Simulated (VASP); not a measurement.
Wanted: the native input for a VASP 6.6.1 run.

```yaml
Task: single point
Functional: PBE
Potentials_or_basis: VASP PAW PBE potentials, release 64 (Mg, O, N)
Cutoff: 520 eV
k_mesh: 5 × 5 × 1
Occupations: gaussian, width 0.05 eV
Spin: no spin polarisation
Dipole_correction: yes
Further_INCAR_settings: LREAL = Auto; ALGO = Normal; EDIFF = 1e-06; NBANDS = 72
```

The structure of Mg6NO6 lies in POSCAR:

```
Mg6NO6
1.0
    6.0171792582      0.0000000000      0.0000000000
    0.0000000000      6.0171792582      0.0000000000
    0.0000000000      0.0000000000     20.8799623436
Mg O N
12 12 2
Direct
    0.2500000000      0.2500000000      0.1915712267
    0.2500000000      0.7500000000      0.1915712267
    0.7500000000      0.2500000000      0.1915712267
    0.7500000000      0.7500000000      0.1915712267
    0.0000000000      0.0000000000      0.2936999204
    0.0000000000      0.5000000000      0.2936999204
    0.5000000000      0.0000000000      0.2936999204
    0.5000000000      0.5000000000      0.2936999204
    0.2500000000      0.2500000000      0.3942063725
    0.2500000000      0.7500000000      0.3942063725
    0.7500000000      0.2500000000      0.3942063725
    0.7500000000      0.7500000000      0.3942063725
    0.0000000000      0.0000000000      0.1915712267
    0.0000000000      0.5000000000      0.1915712267
    0.5000000000      0.0000000000      0.1915712267
    0.5000000000      0.5000000000      0.1915712267
    0.2500000000      0.2500000000      0.2932336620
    0.2500000000      0.7500000000      0.2932336620
    0.7500000000      0.2500000000      0.2932336620
    0.7500000000      0.7500000000      0.2932336620
    0.0000000000      0.0000000000      0.3965506358
    0.0000000000      0.5000000000      0.3965506358
    0.5000000000      0.0000000000      0.3965506358
    0.5000000000      0.5000000000      0.3965506358
    0.0625000000      0.1250000000      0.5892462861
    0.0625000000      0.1250000000      0.6420319355
```

One way to write it, as run:

INCAR

```
PREC = Accurate
ENCUT = 520
EDIFF = 1E-6
ISMEAR = 0
SIGMA = 0.05
LREAL = Auto
LASPH = T
NELM = 100
ALGO = Normal
ISIF = 2
LWAVE = F
LCHARG = T
LDIPOL = T
IDIPOL = 3
DIPOL = 0.5 0.5 0.318
GGA = PE
LVHAR = T
LVACPOTAV = T
NBANDS = 72
KPAR = 4
```

KPOINTS

```
regular mesh
0
Gamma
  5 5 1
```

Potentials or basis: VASP PAW PBE potentials, release 64 (Mg, O, N).

The run is started by

```sh
$ cat potpaw_PBE.64/Mg/POTCAR potpaw_PBE.64/O/POTCAR potpaw_PBE.64/N/POTCAR > POTCAR
$ mpirun -np 4 vasp_std > vasp.out
```

It gave:

```yaml
Largest_force: 1.750 eV/Å
Band_gap_on_the_k_mesh: 3.08 eV (least direct gap 3.13 eV)
```

Caveat: the standard files for N, O and F lose accuracy on very short bonds.

Run time: 10 min on 4 MPI ranks on Intel(R) Xeon(R) Platinum 8488C (Sapphire Rapids), on a shared host, peak memory 1 GiB a rank.
